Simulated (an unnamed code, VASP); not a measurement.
**One calculation of Sc3In, two programs**

INCAR

```
SYSTEM = Sc3In
PREC = Accurate ; ENCUT = 520
EDIFF = 1E-8 ; ISMEAR = -1
SIGMA = 0.05 ; LREAL = .False.
LASPH = .True. ; NELM = 150
ALGO = Normal ; ISIF = 2
LWAVE = .False. ; LCHARG = .False.
ISPIN = 2 ; MAGMOM = 1 1 1 0
LORBIT = 11 ; LMAXMIX = 4
GGA = CA ; LEFG = .True.
NBANDS = 35
```

KPOINTS

```
regular mesh
0
Gamma
  8 8 8
  0 0 0
```

Contents of POSCAR:

```
Sc3In
1.0
    4.3948039306      0.0000000000      0.0000000000
    0.0000000000      4.3948039306      0.0000000000
    0.0000000000      0.0000000000      4.3948039306
Sc In
3 1
Direct
    0.5000000000      0.5000000000      0.0000000000
    0.5000000000      0.0000000000      0.5000000000
    0.0000000000      0.5000000000      0.5000000000
    0.0000000000      0.0000000000      0.0000000000
```

Input for the unnamed code:

```yaml
crystal:
  lattice:
    - [4.3948039306, 0.0, 0.0]
    - [0.0, 4.3948039306, 0.0]
    - [0.0, 0.0, 4.3948039306]
  atoms:
    - { symbol: Sc, position: [0.5, 0.5, 0.0], spin: 1.0 }
    - { symbol: Sc, position: [0.5, 0.0, 0.5], spin: 1.0 }
    - { symbol: Sc, position: [0.0, 0.5, 0.5], spin: 1.0 }
    - { symbol: In, position: [0.0, 0.0, 0.0] }
magnetization:
  spin_polarized: true
kpoints:
  mp_grid: { grid: [8, 8, 8] }
scf:
  occupations: { method: fermi_dirac, width: 0.05 }
hamiltonian:
  xc: lda
  pseudopotentials: { kind: paw }
output:
  forces: true
  stress: true
  eigenvalues: true
  efg: { contact_densities: true }
  populations: true
```

Alike in both runs: task electric field gradients; functional LDA; k mesh 8 × 8 × 8; occupations fermi-dirac, width 0.05 eV; collinear spin.

|  | VASP | unnamed code |
| --- | --- | --- |
| version | VASP 6.6.1 | unnamed code |
| potentials or method | VASP PAW LDA potentials, release 64 (Sc_sv, In_d) | PAW with the unnamed code's default frozen-core files, scalar-relativistic |
| plane-wave cutoff (eV) | 520 | 420 |
| valence electrons in the cell | 46 | 46 |

```csv
,VASP,unnamed code,unnamed code less VASP
pressure (GPa),0.1,0.0,-0.17
net moment per atom (μB),0.00,0.07,+0.067
size of the moment on the site where the two differ most (μB),0.00,0.07,+0.068
size of Vzz on the site where it differs most (V/Å²),10.8,8.3,-2.51
```

LDA's correlation is that of Perdew and Zunger in VASP and of Perdew and Wang (1992) in the unnamed code. Site moments also hang on the region over which each program counts them. The unnamed code's warnings: seeded moment not kept.

Run times:

- unnamed code: 23 s of wall time on 1 thread of an Arm Neoverse V1, started by `dft run input.yaml --threads 1 --pin off --max-ram 3072MiB --backend cpu --events-out ev --progress --plain --runs-dir out`.

Each time is that of a single run on a host shared with other jobs, which can slow it. A time includes anything else that the run computed. The unnamed code was a development build.
